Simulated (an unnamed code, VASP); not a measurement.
Two plane-wave programs on CdHgP

```
Cd Hg P
1.0
     3.81658    0.00000    0.00000
     0.00000    3.81658    0.00000
     0.00000    0.00000    5.30651
Cd Hg P
1 1 1
Direct
  0.50000 0.50000 0.50000
  0.00000 0.00000 0.00000
  0.50000 0.50000 0.00000
```

Change from the starting cell: species swapped into the HoCoC type (P4/mmm, No. 123).

Alike in both runs: functional PBE; k mesh 12 × 12 × 10; occupations gaussian, width 0.1 eV; no spin polarisation.

The unnamed code relaxed the structure, and its values are those at the end. VASP's run is a single point on that final structure, the one shown.

```csv
,VASP,unnamed code
version,VASP 6.6.1,unnamed code
potentials or method,"VASP PAW PBE potentials, release 64 (Cd, Hg, P)","scalar-relativistic, plane waves, PAW"
plane-wave cutoff (eV),520,420
valence electrons in the cell,29,45
```

```tsv
	VASP	unnamed code	unnamed code less VASP
gap on the k mesh at the Fermi level (eV)	none	none	-
pressure (GPa)	0.3	0.0	-0.27
```

A gap of «none» marks a metal or a gap that the smearing closes. VASP's potentials hold 29 valence electrons a cell and the unnamed code's 45, so a difference there can come from the potentials and not from the codes.

Neither program's run includes spin-orbit coupling.

Run times:

|  | unnamed code | VASP |
| --- | --- | --- |
| wall time | 185 s | not given |
| run on | 1 thread | 1 core |
| processor | Arm Neoverse N1 | Intel Xeon 6975P-C (Granite Rapids) |
| launch command | `dft run input.yaml --threads 1 --pin off --max-ram 2048MiB --backend cpu --events-out ev --progress --plain --runs-dir out` | `mpirun -np 1 vasp_std > vasp.out` |

Each run was timed once on a host shared with other jobs, which can slow it. The unnamed code's time covers its whole relaxation, of 5 steps. The unnamed code was a development build. These times show the scale of the cost.
